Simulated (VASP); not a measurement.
Wanted: the native input for a VASP 6.6.1 run.

* Task: single point
* Functional: PBEsol
* Potentials or basis: VASP PAW PBE potentials, release 64 (W_sv, B)
* Cutoff: 520 eV
* k mesh: 3 × 3 × 3
* Occupations: gaussian, width 0.1 eV
* Spin: no spin polarisation
* Dipole correction: no
* Further INCAR settings: LREAL = Auto; ALGO = Normal; EDIFF = 1e-06; NBANDS = 128

The structure of BW16 (a cell with a defect) lies in POSCAR:

```
BW16
1.0
    6.3200000000      0.0000000000      0.0000000000
    0.0000000000      6.3200000000      0.0000000000
    0.0000000000      0.0000000000      6.3200000000
W B
16 1
Direct
   -0.0004647707     -0.0072398762      0.0041897597
    0.4995258301     -0.0072677239     -0.0010550992
   -0.0004712985      0.4927387953     -0.0010606162
   -0.0004698766     -0.0072481536      0.4970379874
    0.2517290376      0.2449456748      0.2506155317
    0.4995351205      0.4927509845     -0.0527144663
    0.4995293416     -0.0072763193      0.5022853246
    0.7473150237      0.2449487721      0.2506126067
   -0.0004745823      0.4927397237      0.5022929642
    0.2517110492      0.7405466658      0.2506102943
    0.2394174237      0.2326206721      0.7506056388
    0.4995381491      0.4927501869      0.5539486402
    0.7473354446      0.7405430560      0.2506069784
    0.7596478881      0.2326146342      0.7506099191
    0.2393980752      0.7528689058      0.7506107062
    0.7596664240      0.7528736225      0.7506136908
    0.4995346209      0.4927093792      0.2506154399
```

The input as run:

INCAR

```
SYSTEM = BW16
PREC = Accurate ; ENCUT = 520
EDIFF = 1E-6 ; ISMEAR = 0
SIGMA = 0.1 ; LREAL = Auto
LASPH = .True. ; NELM = 100
ALGO = Normal ; ISIF = 2
LWAVE = .False. ; LCHARG = .False.
GGA = PS ; NBANDS = 128
```

KPOINTS

```
Automatic mesh
0
Gamma
  3 3 3
  0 0 0
```

Potentials or basis: VASP PAW PBE potentials, release 64 (W_sv, B).

Run with:

```sh
$ cat potpaw_PBE.64/W_sv/POTCAR potpaw_PBE.64/B/POTCAR > POTCAR
$ mpirun -np 1 vasp_std > vasp.out
```

It gave:

- Pressure: 11.3 GPa
- Largest force: 0.058 eV/Å
- Band gap on the k mesh: zero (an odd number of electrons rules out a gap without spin polarisation)

Caveat: the PAW data sets were made with another functional, which shifts forces and pressure a little; spin-orbit coupling is left out, which moves the levels of the heavy elements.

Run time: 9.2 min on 1 thread of AMD EPYC 9R45 96-Core Processor (Zen 5), with other jobs on the host, peak memory 0.46 GiB.
